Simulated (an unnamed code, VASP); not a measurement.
One calculation of Pb, two programs

```
Pb
1.0
    -1.96503    2.14320    1.96503
     1.96503   -2.14320    1.96503
     1.96503    2.14320   -1.96503
Pb
1
Direct
  0.00000 0.00000 0.00000
```

Alike in both runs: task single point; functional PBE; k mesh 14 × 14 × 14; occupations gaussian, width 0.1 eV; no spin polarisation.

|  | VASP | unnamed code |
| --- | --- | --- |
| version | VASP 6.6.1 | unnamed code |
| potentials or method | VASP PAW PBE potentials, release 64 (Pb_d) | scalar-relativistic, plane waves, PAW |
| plane-wave cutoff (eV) | 520 | 420 |
| valence electrons in the cell | 14 | 14 |

The unnamed code gave:

```
gap on the k mesh at the Fermi level (eV)                     : none
pressure (GPa)                                                : -1.2
traceless stress, the component that is largest in VASP (GPa) : 1.08
```

Problem. Estimate VASP's values.

Solution. gap on the k mesh at the Fermi level (eV): none; pressure (GPa): -1.3; traceless stress, the component that is largest in VASP (GPa): 1.08.

A gap of «none» marks a metal or a gap that the smearing closes.

Spin-orbit coupling is off throughout.
